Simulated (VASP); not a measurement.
# MgO in VASP: single point with PBE+D3(BJ)

Aim: the single point of MgO with PBE+D3(BJ).

Everything below comes from runs of VASP 6.6.1. Logs are shortened: lines on timing, memory, paths and dates and some standing lists are left out, and cuts for length are marked.

### 1 The cell of the first run

The cell holds a slab with vacuum, 4 atoms: a = 3.295 Å, b = 3.295 Å, c = 17.500 Å, α = 90.00°, β = 90.00°, γ = 120.00°.

### 2 Single point, PBE+D3(BJ)

Contents of INCAR:

```
ALGO = Normal
DIPOL = 0.5 0.5 0.383
EDIFF = 1E-6
ENCUT = 520
GGA = PE
GGA_COMPAT = False
IDIPOL = 3
ISIF = 2
ISMEAR = 0
IVDW = 12
LASPH = True
LCHARG = False
LDIPOL = True
LREAL = False
LWAVE = False
NBANDS = 16
NELM = 120
NELMDL = -8
PREC = Accurate
SIGMA = 0.05
```

Contents of KPOINTS:

```
k-points
0
Gamma
  9 9 1
```

Contents of POSCAR:

```
MgO
1.0
    3.2945170974      0.0000000000      0.0000000000
   -1.6472585487      2.8531354995      0.0000000000
    0.0000000000      0.0000000000     17.5000000000
Mg O
2 2
Direct
    0.3333333333      0.6666666667      0.2571428571
    0.3333333333      1.1666666667      0.5085714286
    0.6666666667      0.3333333333      0.2571428571
    0.6666666667      0.8333333333      0.5085714286
```

Potentials or basis: VASP PAW PBE potentials, release 64 (Mg, O).

On the command line:

```sh
$ cat potpaw_PBE.64/Mg/POTCAR potpaw_PBE.64/O/POTCAR > POTCAR
$ mpirun -np 1 vasp_std > vasp.out
```

OUTCAR:

```text
EDIFF = 1E-6
   ENCUT = 520
   GGA = PE
   ISIF = 2
   ISMEAR = 0
   IVDW = 12
   LASPH = True
   LREAL = False
   NELM = 120
   NELMDL = -8
   PREC = Accurate
 IVDW          = 12

 ion  position               nearest neighbor table
   1  0.333  0.667  0.257-   3 1.90   3 1.90   3 1.90
   2  0.333  0.167  0.509-   4 1.90   4 1.90   4 1.90
   3  0.667  0.333  0.257-   1 1.90   1 1.90   1 1.90
   4  0.667  0.833  0.509-   2 1.90   2 1.90   2 1.90

  LATTYP: Found a hexagonal cell.
 ALAT       =     3.2945170974
 C/A-ratio  =     5.3118558753

  Lattice vectors:

 A1 = (   3.2945170974,   0.0000000000,   0.0000000000)
 A2 = (  -1.6472585487,   2.8531354995,   0.0000000000)
 A3 = (   0.0000000000,   0.0000000000,  17.5000000000)

Analysis of symmetry for initial positions (statically):
=====================================================================
 Subroutine PRICEL returns:
 Original cell was already a primitive cell.

 Routine SETGRP: Setting up the symmetry group for a
 hexagonal supercell.

 Subroutine GETGRP returns: Found  4 space group operations
 (whereof  2 operations were pure point group operations)
 out of a pool of 24 trial point group operations.

The static configuration has the point symmetry C_1h.
 The point group associated with its full space group is C_2v.

Analysis of symmetry for dynamics (positions and initial velocities):
=====================================================================
 Subroutine PRICEL returns:
 Original cell was already a primitive cell.

 Routine SETGRP: Setting up the symmetry group for a
 hexagonal supercell.

 Subroutine GETGRP returns: Found  4 space group operations
 (whereof  2 operations were pure point group operations)
 out of a pool of 24 trial point group operations.

The dynamic configuration has the point symmetry C_1h.
 The point group associated with its full space group is C_2v.

 Subroutine INISYM returns: Found  4 space group operations
 (whereof  2 operations are pure point group operations),
 and found     1 'primitive' translations

----------------------------------------------------------------------------------------

                                     Primitive cell

  volume of cell :     164.4948

  direct lattice vectors                    reciprocal lattice vectors
     3.294517097  0.000000000  0.000000000     0.303534621  0.175245795  0.000000000
[... 99 lines left out ...]
   PSTRESS=    0.0 pullay stress
   NELECT =      16.0000    total number of electrons
   NUPDOWN=      -1.0000    fix difference up-down
   EMIN   =  10.00;   EMAX   =-10.00  energy-range for DOS
   EFERMI =   0.00;   METHOD = LEGACY
   ISMEAR =     0;   SIGMA  =   0.05  broadening in eV -4-tet -1-fermi 0-gaus
   EFERMI_NEDOS =   21; number of points for ismear=-14 and -15
   IALGO  =     38    algorithm
   IMIX   =      4    mixing-type and parameters
     AMIX     =   0.40;   BMIX     =  1.00
     AMIX_MAG =   1.60;   BMIX_MAG =  1.00
  volume/ion in A,a.u.               =      41.12       277.52
  Fermi-wavevector in a.u.,A,eV,Ry     =   0.752889  1.422753  7.712345  0.566841
  Thomas-Fermi vector in A             =   1.850203
   LORBIT       =      0    0 simple, 1 ext, 2 COOP (PROOUT), +10 PAW based schemes
   GGA     = PE    functional components
   LHFCALC =     F    Hartree Fock is set to
   AEXX    =    0.0000 exact exchange contribution
   IVDW    =    12    specifies the selected vdW correction
   LEPSILON=     F    determine dielectric tensor
   LRPA    =     F    only Hartree local field effects (RPA)
 non-spin polarized calculation
 Gauss-broadening in eV      SIGMA  =   0.05
  energy-cutoff  :      520.00
  volume of cell :      164.49
 maximum number of plane-waves:      4470
 NGX is ok and might be reduce to    28
   NGX = 13   NGY = 13   NGZ = 65

 dipolmoment           0.000000      0.000000     -0.000000 electrons x Angstroem

 number of electron      15.9999997 magnetization

 dipolmoment           0.000000      0.000000      0.000001 electrons x Angstroem

 Free energy of the ion-electron system (eV)
  ---------------------------------------------------
  ext. energy  EPLUGINS =         0.00000000
  ---------------------------------------------------
  free energy    TOTEN  =       -21.97832740 eV

  energy without entropy =      -21.97832740  energy(sigma->0) =      -21.97832740

 E-fermi :  -3.3947     XC(G=0):  -3.8673

 val. band max:       -3.6450741388   @ k =   0.3333   0.3333   0.0000
 cond. band min:      -0.6358201638   @ k =   0.0000   0.0000   0.0000
 fundamental gap:      3.0092539749
 Fermi energy:        -3.3946856423

 k-point     1 :       0.0000    0.0000    0.0000
  band No.  band energies     occupation
      1     -19.0133      2.00000
      2     -19.0054      2.00000
      3      -4.7981      2.00000
      4      -4.4523      2.00000
      5      -3.9895      2.00000
      6      -3.9895      2.00000
[... 433 lines left out ...]
      3      -5.6554      2.00000
      4      -5.6410      2.00000
      5      -4.8031      2.00000
      6      -4.7944      2.00000
[... 8 lines left out ...]
     15       6.3316      0.00000
     16       6.8111      0.00000

 [... further k-points ...]

------------------------ aborting loop because EDIFF is reached ----------------------------------------

 vacuum level on the upper side and lower side of the slab       (xc-potential included)        -0.019        -0.018

 Edisp (eV)   -0.40359

 E8    (eV) :    -0.1620

  FORCE on cell =-STRESS in cart. coord.  units (eV):
  Direction    XX          YY          ZZ          XY          YZ          ZX
  --------------------------------------------------------------------------------------
  -------------------------------------------------------------------------------------
  Total      -0.14594    -0.10039    -0.42084    -0.03944     0.00000     0.00000
  in kB      -1.42143    -0.97785    -4.09900    -0.38415     0.00000     0.00000
  external pressure =       -2.17 kB  Pullay stress =        0.00 kB

 VOLUME and BASIS-vectors are now :
 -----------------------------------------------------------------------------
  energy-cutoff  :      520.00
  volume of cell :      164.49
      direct lattice vectors                 reciprocal lattice vectors
     3.294517097  0.000000000  0.000000000     0.303534621  0.175245795  0.000000000
    -1.647258549  2.853135500  0.000000000     0.000000000  0.350491591  0.000000000
     0.000000000  0.000000000 17.500000000     0.000000000  0.000000000  0.057142857

 POSITION                                       TOTAL-FORCE (eV/Angst)
 -----------------------------------------------------------------------------------
     -0.00000      1.90209      4.50000         0.005973      0.003448      0.079159
      0.82363      0.47552      8.90000         0.005973      0.003448     -0.079159
      1.64726      0.95105      4.50000        -0.005973     -0.003448      0.004933
      0.82363      2.37761      8.90000        -0.005973     -0.003448     -0.004933
 -----------------------------------------------------------------------------------
    total drift:                                0.000145      0.000084     -0.000006

  FREE ENERGIE OF THE ION-ELECTRON SYSTEM (eV)
  ---------------------------------------------------
  free  energy   TOTEN  =       -22.3819202710 eV

  energy  without entropy=      -22.3819202710  energy(sigma->0) =      -22.38192027

 vacuum level on the upper side and lower side of the slab         1.862         1.862
```

OSZICAR:

```text
N       E                     dE             d eps       ncg     rms          rms(c)
DAV:   1     0.113806215541E+03    0.11381E+03   -0.56895E+03   800   0.741E+02
DAV:   2    -0.120256242807E+02   -0.12583E+03   -0.11346E+03  1304   0.175E+02
DAV:   3    -0.283795505975E+02   -0.16354E+02   -0.16240E+02   896   0.741E+01
DAV:   4    -0.285770221519E+02   -0.19747E+00   -0.19743E+00  1088   0.998E+00
[... 13 lines left out ...]
DAV:  18    -0.219781727626E+02   -0.58575E-03   -0.98162E-05   824   0.394E-02    0.550E-03
DAV:  19    -0.219782728522E+02   -0.10009E-03   -0.11347E-05   880   0.191E-02    0.695E-03
DAV:  20    -0.219783248262E+02   -0.51974E-04   -0.66395E-06   824   0.139E-02    0.756E-04
DAV:  21    -0.219783272685E+02   -0.24423E-05   -0.17028E-07   680   0.267E-03    0.626E-04
DAV:  22    -0.219783274006E+02   -0.13210E-06   -0.84072E-08   656   0.158E-03
   1 F= -.22381920E+02 E0= -.22381920E+02  d E =-.908316E-14
```

Wall time 2 min (1 thread of AMD EPYC 7R43 (Zen 3), shared host); peak memory 0.3 GiB.

What came out:

| Property | Result |
| --- | --- |
| Free energy | -22.3819 eV |
| Largest force | 0.079 eV/Å |
| Band gap on the k mesh | 3.01 eV, indirect (least direct gap 3.35 eV) |
| Dispersion energy per atom | -0.101 eV |

Forces in eV/Å, atoms in the order of the input:
```
Mg   0.006  0.003  0.079
Mg   0.006  0.003 -0.079
O   -0.006 -0.003  0.005
O   -0.006 -0.003 -0.005
```
